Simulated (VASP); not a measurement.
# SnO2 in VASP: a series of runs

SnO2 is run at these levels: PBE+D3(BJ); tasks: single point.

Program: VASP 6.6.1. These are calculated values, not measurements. Logs are shortened: lines on timing, memory, paths and dates and some standing lists are left out, and cuts for length are marked.

## (1) The cell of the first run

Symmetry: Cmc2_1, No. 36, orthorhombic system. Conventional cell: a = 3.211 Å, b = 5.562 Å, c = 10.337 Å, α = 90.00°, β = 90.00°, γ = 90.00°. Within 2.8 Å of Sn (site symmetry m) lie 6 O at 2.11 to 2.12 Å. Within 2.8 Å of O (site symmetry m) lie 3 Sn at 2.11 to 2.12 Å and 3 O at 2.75 Å. Within 2.8 Å of O (site symmetry m) lie 3 Sn at 2.11 Å and 3 O at 2.75 Å.

## (2) Single point, PBE+D3(BJ) (atoms displaced along a vibrational mode)

INCAR reads:

```
  ALGO = Normal
  EDIFF = 1E-6
  ENCUT = 520
  GGA = PE
  ISIF = 2
  ISMEAR = 0
  IVDW = 12
  LASPH = True
  LCHARG = False
  LREAL = False
  LWAVE = False
  NBANDS = 35
  NELM = 80
  PREC = Accurate
  SIGMA = 0.05
```

KPOINTS reads:

```
k-points
0
Gamma
  12 12 4
```

POSCAR reads:

```
SnO2
1.0
    3.2112908149      0.0000000000      0.0000000000
   -1.6056454074      2.7810594246      0.0000000000
    0.0000000000      0.0000000000     10.3366770592
Sn O
2 4
Direct
   -0.0375175138     -0.0750350276      0.5000000000
    0.0375175138      0.0750350276      0.0000000000
    0.6286775467      0.2573550935      0.4018520904
    0.7046557866      0.4093115732      0.0981479096
    0.2953442134      0.5906884268      0.5981479096
    0.3713224533      0.7426449065      0.9018520904
```

Potentials or basis: VASP PAW PBE potentials, release 64 (Sn_d, O).

Launch:

```console
cat potpaw_PBE.64/Sn_d/POTCAR potpaw_PBE.64/O/POTCAR > POTCAR
mpirun -np 1 vasp_std > vasp.out
```

OUTCAR:

```text
EDIFF = 1E-6
   ENCUT = 520
   GGA = PE
   ISIF = 2
   ISMEAR = 0
   IVDW = 12
   LASPH = True
   LREAL = False
   NELM = 80
   PREC = Accurate
 IVDW          = 12

 ion  position               nearest neighbor table
   1  0.962  0.925  0.500-   5 2.11   3 2.11   3 2.11   5 2.11   5 2.11   3 2.12
   2  0.038  0.075  0.000-   4 2.11   6 2.11   6 2.11   4 2.11   4 2.11   6 2.12
   3  0.629  0.257  0.402-   1 2.11   1 2.11   1 2.12
   4  0.705  0.409  0.098-   2 2.11   2 2.11   2 2.11
   5  0.295  0.591  0.598-   1 2.11   1 2.11   1 2.11
   6  0.371  0.743  0.902-   2 2.11   2 2.11   2 2.12

  LATTYP: Found a hexagonal cell.
 ALAT       =     3.2112908149
 C/A-ratio  =     3.2188542412

  Lattice vectors:

 A1 = (   3.2112908149,   0.0000000000,   0.0000000000)
 A2 = (  -1.6056454074,   2.7810594246,   0.0000000000)
 A3 = (   0.0000000000,   0.0000000000,  10.3366770592)

Analysis of symmetry for initial positions (statically):
=====================================================================
 Subroutine PRICEL returns:
 Original cell was already a primitive cell.

 Routine SETGRP: Setting up the symmetry group for a
 hexagonal supercell.

 Subroutine GETGRP returns: Found  4 space group operations
 (whereof  2 operations were pure point group operations)
 out of a pool of 24 trial point group operations.

The static configuration has the point symmetry C_1h.
 The point group associated with its full space group is C_2v.

Analysis of symmetry for dynamics (positions and initial velocities):
=====================================================================
 Subroutine PRICEL returns:
 Original cell was already a primitive cell.

 Routine SETGRP: Setting up the symmetry group for a
 hexagonal supercell.

 Subroutine GETGRP returns: Found  4 space group operations
 (whereof  2 operations were pure point group operations)
 out of a pool of 24 trial point group operations.

The dynamic configuration has the point symmetry C_1h.
 The point group associated with its full space group is C_2v.

 Subroutine INISYM returns: Found  4 space group operations
 (whereof  2 operations are pure point group operations),
 and found     1 'primitive' translations

----------------------------------------------------------------------------------------

                                     Primitive cell

  volume of cell :      92.3147

  direct lattice vectors                    reciprocal lattice vectors
     3.211290815  0.000000000  0.000000000     0.311401258  0.179787600  0.000000000
    -1.605645407  2.781059425  0.000000000     0.000000000  0.359575200  0.000000000
     0.000000000  0.000000000 10.336677059     0.000000000  0.000000000  0.096742889

  length of vectors
     3.211290815  3.211290815 10.336677059     0.359575200  0.359575200  0.096742889

  position of ions in fractional coordinates (direct lattice)
     0.962482486  0.924964972  0.500000000
     0.037517514  0.075035028  0.000000000
     0.628677547  0.257355094  0.401852090
     0.704655787  0.409311573  0.098147910
     0.295344213  0.590688427  0.598147910
     0.371322453  0.742644906  0.901852090

  ion indices of the primitive-cell ions
   primitive index   ion index
                 1           1
                 2           2
                 3           3
                 4           4
                 5           5
                 6           6

----------------------------------------------------------------------------------------

 KPOINTS: k-points

Automatic generation of k-mesh.
 Grid dimensions read from file:
 generate k-points for:   12   12    4

 Generating k-lattice:

  Cartesian coordinates                     Fractional coordinates (reciprocal lattice)
     0.025950105  0.014982300  0.000000000     0.083333333  0.000000000  0.000000000
     0.000000000  0.029964600  0.000000000     0.000000000  0.083333333  0.000000000
     0.000000000  0.000000000  0.024185722     0.000000000  0.000000000  0.250000000

  Length of vectors
     0.029964600  0.029964600  0.024185722

  Shift w.r.t. Gamma in fractional coordinates (k-lattice)
     0.000000000  0.000000000  0.000000000

 Subroutine IBZKPT returns following result:
 ===========================================

 Found    129 irreducible k-points:

 Following reciprocal coordinates:
            Coordinates               Weight
  0.000000  0.000000  0.000000      1.000000
  0.083333  0.000000  0.000000      4.000000
  0.000000  0.083333  0.000000      2.000000
  0.166667  0.000000  0.000000      4.000000
  0.000000  0.166667  0.000000      2.000000
  0.250000  0.000000  0.000000      4.000000
[... 16 lines left out ...]
 -0.083333  0.416667  0.000000      4.000000
 -0.416667  0.333333  0.000000      4.000000
 [... further k-points ...]
   k-points           NKPTS =    129   k-points in BZ     NKDIM =    129   number of bands    NBANDS=     35
   number of dos      NEDOS =    301   number of ions     NIONS =      6
   total plane-waves  NPLWV =  46080
   dimension x,y,z NGX =    24 NGY =   24 NGZ =   80
   dimension x,y,z NGXF=    48 NGYF=   48 NGZF=  160
   ions per type =               2   4
   NGX,Y,Z   is equivalent  to a cutoff of  12.42, 12.42, 12.87 a.u.
   NGXF,Y,Z  is equivalent  to a cutoff of  24.85, 24.85, 25.73 a.u.
 SYSTEM =  unknown system
   PREC   = accura    normal or accurate (medium, high low for compatibility)
   ISTART =      0    job   : 0-new  1-cont  2-samecut
   ICHARG =      2    charge: 1-file 2-atom 10-const
   ISPIN  =      1    spin polarized calculation?
   LNONCOLLINEAR =      F non collinear calculations
   LSORBIT =      F    spin-orbit coupling
   LASPH  =      T    aspherical Exc in radial PAW
   ENCUT  =  520.0 eV  38.22 Ry    6.18 a.u.   5.97  5.97 19.22*2*pi/ulx,y,z
   NELM   =     80;   NELMIN=  2; NELMDL= -5     # of ELM steps
   EDIFF  = 0.1E-05   stopping-criterion for ELM
   LREAL  =      F    real-space projection
   EDIFFG = 0.1E-04   stopping-criterion for IOM
   NSW    =      0    number of steps for IOM
   IBRION =     -1    ionic relax: 0-MD 1-quasi-New 2-CG
   NFREE  =      0    steps in history (QN), initial steepest desc. (CG)
   ISIF   =      2    stress and relaxation
   ISYM   =      2    0-nonsym 1-usesym 2-fastsym
   POTIM  = 0.5000    time-step for ionic-motion
   TEBEG  =    0.0;   TEEND  =   0.0 temperature during run
   PSTRESS=    0.0 pullay stress
   NELECT =      52.0000    total number of electrons
   NUPDOWN=      -1.0000    fix difference up-down
   EMIN   =  10.00;   EMAX   =-10.00  energy-range for DOS
   EFERMI =   0.00;   METHOD = LEGACY
   ISMEAR =     0;   SIGMA  =   0.05  broadening in eV -4-tet -1-fermi 0-gaus
   EFERMI_NEDOS =   21; number of points for ismear=-14 and -15
   IALGO  =     38    algorithm
   IMIX   =      4    mixing-type and parameters
     AMIX     =   0.40;   BMIX     =  1.00
     AMIX_MAG =   1.60;   BMIX_MAG =  1.00
  volume/ion in A,a.u.               =      15.39       103.83
  Fermi-wavevector in a.u.,A,eV,Ry     =   1.352028  2.554962 24.871171  1.827980
  Thomas-Fermi vector in A             =   2.479401
   LORBIT       =      0    0 simple, 1 ext, 2 COOP (PROOUT), +10 PAW based schemes
   GGA     = PE    functional components
   LHFCALC =     F    Hartree Fock is set to
   AEXX    =    0.0000 exact exchange contribution
   IVDW    =    12    specifies the selected vdW correction
   LEPSILON=     F    determine dielectric tensor
   LRPA    =     F    only Hartree local field effects (RPA)
 non-spin polarized calculation
 Gauss-broadening in eV      SIGMA  =   0.05
  energy-cutoff  :      520.00
  volume of cell :       92.31
 maximum number of plane-waves:      2520
   NGX = 11   NGY = 11   NGZ = 39

 number of electron      51.9999992 magnetization

 Free energy of the ion-electron system (eV)
  ---------------------------------------------------
  ext. energy  EPLUGINS =         0.00000000
  ---------------------------------------------------
  free energy    TOTEN  =       -36.31457818 eV

  energy without entropy =      -36.31457818  energy(sigma->0) =      -36.31457818

 E-fermi :   2.9921     XC(G=0):  -9.5250

 val. band max:        2.6962084707   @ k =   0.5000   0.2500   0.0000
 cond. band min:       4.7767749753   @ k =   0.0000   0.0000   0.0000
 fundamental gap:      2.0805665047
 Fermi energy:         2.9921119667

 k-point     1 :       0.0000    0.0000    0.0000
  band No.  band energies     occupation
      1     -17.3884      2.00000
      2     -17.3871      2.00000
      3     -17.1581      2.00000
      4     -17.1580      2.00000
      5     -17.1580      2.00000
      6     -17.1579      2.00000
[... 27 lines left out ...]
     34      13.8850      0.00000
     35      13.9513      0.00000

 k-point     2 :       0.0833    0.0000    0.0000
  band No.  band energies     occupation
      1     -17.3609      2.00000
      2     -17.3597      2.00000
      3     -17.2153      2.00000
      4     -17.2146      2.00000
      5     -17.1427      2.00000
      6     -17.1426      2.00000
[... 27 lines left out ...]
     34      14.0234      0.00000
     35      14.0693      0.00000

 k-point     3 :       0.0000    0.0833    0.0000
  band No.  band energies     occupation
      1     -17.3608      2.00000
      2     -17.3596      2.00000
      3     -17.2153      2.00000
      4     -17.2145      2.00000
      5     -17.1427      2.00000
      6     -17.1427      2.00000
[... 27 lines left out ...]
     34      14.0243      0.00000
     35      14.0364      0.00000
[... 723 lines left out ...]
 k-point    23 :      -0.0833    0.4167    0.0000
  band No.  band energies     occupation
      1     -17.8561      2.00000
      2     -17.8519      2.00000
      3     -17.1385      2.00000
      4     -17.1377      2.00000
      5     -17.0869      2.00000
      6     -17.0865      2.00000
[... 27 lines left out ...]
     34      14.5065      0.00000
     35      14.6518      0.00000

 k-point    24 :      -0.4167    0.3333    0.0000
  band No.  band energies     occupation
      1     -17.8563      2.00000
      2     -17.8519      2.00000
      3     -17.1384      2.00000
      4     -17.1377      2.00000
      5     -17.0868      2.00000
      6     -17.0864      2.00000
[... 27 lines left out ...]
     34      14.5215      0.00000
     35      14.6539      0.00000

 [... further k-points ...]

------------------------ aborting loop because EDIFF is reached ----------------------------------------

 Edisp (eV)   -0.98730

 E8    (eV) :    -0.3865

  FORCE on cell =-STRESS in cart. coord.  units (eV):
  Direction    XX          YY          ZZ          XY          YZ          ZX
  --------------------------------------------------------------------------------------
  -------------------------------------------------------------------------------------
  Total       0.43670     0.47023     0.00636     0.00000     0.00000     0.00000
  in kB       7.57918     8.16110     0.11037     0.00000     0.00000     0.00000
  external pressure =        5.28 kB  Pullay stress =        0.00 kB

 VOLUME and BASIS-vectors are now :
 -----------------------------------------------------------------------------
  energy-cutoff  :      520.00
  volume of cell :       92.31
      direct lattice vectors                 reciprocal lattice vectors
     3.211290815  0.000000000  0.000000000     0.311401258  0.179787600  0.000000000
    -1.605645407  2.781059425  0.000000000     0.000000000  0.359575200  0.000000000
     0.000000000  0.000000000 10.336677059     0.000000000  0.000000000  0.096742889

 POSITION                                       TOTAL-FORCE (eV/Angst)
 -----------------------------------------------------------------------------------
      1.60565      2.57238      5.16834        -0.000000     -0.040752     -0.000560
      0.00000      0.20868      0.00000         0.000000      0.040752     -0.000560
      1.60565      0.71572      4.15382        -0.000000     -0.001439     -0.065728
      1.60565      1.13832      1.01452         0.000000      0.004060      0.066288
      0.00000      1.64274      6.18286        -0.000000     -0.004060      0.066288
      0.00000      2.06534      9.32215         0.000000      0.001439     -0.065728
 -----------------------------------------------------------------------------------
    total drift:                               -0.000000      0.000000      0.000038

  FREE ENERGIE OF THE ION-ELECTRON SYSTEM (eV)
  ---------------------------------------------------
  free  energy   TOTEN  =       -37.3018774950 eV

  energy  without entropy=      -37.3018774950  energy(sigma->0) =      -37.30187750
```

Wall time 3.1 min (1 thread of Intel Xeon Platinum 8488C (Sapphire Rapids), shared host); peak memory 0.44 GiB.

Results:

| Item | Value |
| --- | --- |
| Free energy | -37.3019 eV |
| Pressure | 0.5 GPa |
| Largest force | 0.066 eV/Å |
| Band gap on the k mesh | 2.08 eV (least direct gap 2.44 eV) |
| Dispersion energy per atom | -0.165 eV |

Forces in eV/Å, atoms in the order of the input:
```
Sn   0.000 -0.041 -0.001
Sn   0.000  0.041 -0.001
O    0.000 -0.001 -0.066
O    0.000  0.004  0.066
O    0.000 -0.004  0.066
O    0.000  0.001 -0.066
```

Stress tensor (GPa, compression positive):
```
0.76 0.00 0.00
0.00 0.82 0.00
0.00 0.00 0.01
```

Caveat: the cell differs from its parent crystal (atoms displaced along a vibrational mode); spin-orbit coupling is left out, which moves the levels of the heavy elements. A k mesh can miss the band edges.

## (3) Single point, PBE+D3(BJ)

INCAR reads:

```
SYSTEM = SnO2
ALGO = Normal
EDIFF = 1E-6
ENCUT = 600
GGA = PE
GGA_COMPAT = .FALSE.
ISIF = 2
ISMEAR = 0
IVDW = 12
LASPH = .TRUE.
LCHARG = .FALSE.
LREAL = .FALSE.
LWAVE = .FALSE.
NBANDS = 35
NELM = 120
PREC = Accurate
SIGMA = 0.05
```

KPOINTS reads:

```
k-points
0
G
  12 12 4
  0 0 0
```

POSCAR reads:

```
SnO2
1.0
    3.2112908149      0.0000000000      0.0000000000
   -1.6056454074      2.7810594246      0.0000000000
    0.0000000000      0.0000000000     10.3366770592
Sn O
2 4
Direct
   -0.2700302570     -0.1501055664      0.5000000000
    0.2700302570      0.1501055664      0.0000000000
    0.3932420504      0.1813408961      0.4018520904
    0.9400912829      0.4853257706      0.0981479096
    0.0599087171      0.5146742294      0.5981479096
    0.6067579496      0.8186591039      0.9018520904
```

Potentials or basis: VASP PAW PBE potentials, release 64 (Sn_d, O).

Launch:

```console
cat potpaw_PBE.64/Sn_d/POTCAR potpaw_PBE.64/O/POTCAR > POTCAR
mpirun -np 1 vasp_std > vasp.out
```

It took 6.1 min on 1 thread of Intel Xeon 6975P-C (Granite Rapids), shared host; peak memory 0.75 GiB.

It converged, with:

| Item | Value |
| --- | --- |
| Free energy | -37.3663 eV |
| Pressure | 0.2 GPa |
| Largest force | 0.139 eV/Å |
| Band gap on the k mesh | 2.22 eV (least direct gap 2.50 eV) |
| Dispersion energy per atom | -0.165 eV |

Forces in eV/Å, atoms in the order of the input:
```
Sn  -0.115 -0.076  0.013
Sn   0.115  0.076  0.013
O    0.044  0.033 -0.112
O   -0.049 -0.033  0.099
O    0.049  0.033  0.099
O   -0.044 -0.033 -0.112
```

Stress tensor (GPa, compression positive):
```
 0.90  0.09  0.00
 0.09  0.88  0.00
 0.00  0.00 -1.28
```

Levels at points of the mesh, in eV from the valence-band top:
| k point | band 24 | band 25 | band 26 | band 27 | band 28 | band 29 |
| --- | --- | --- | --- | --- | --- | --- |
| (0.00, 0.00, 0.00) | -0.79 | -0.77 | -0.28 | 2.22 | 3.10 | 5.68 |
| (0.50, 0.00, 0.00) | -0.43 | -0.22 | -0.19 | 5.39 | 5.39 | 7.35 |
| (0.00, 0.50, 0.00) | -0.43 | -0.32 | -0.09 | 5.36 | 5.42 | 7.23 |
| (0.50, 0.50, 0.00) | -0.43 | -0.35 | -0.06 | 5.35 | 5.43 | 7.19 |
| (0.00, 0.00, 0.50) | -0.79 | -0.68 | -0.68 | 2.68 | 2.68 | 5.80 |
| (0.50, 0.00, 0.50) | -0.46 | -0.22 | -0.22 | 5.39 | 5.39 | 7.37 |
| (0.00, 0.50, 0.50) | -0.46 | -0.21 | -0.21 | 5.39 | 5.39 | 7.39 |
| (0.50, 0.50, 0.50) | -0.46 | -0.21 | -0.21 | 5.39 | 5.39 | 7.40 |

Caveat: spin-orbit coupling is left out, which moves the levels of the heavy elements.
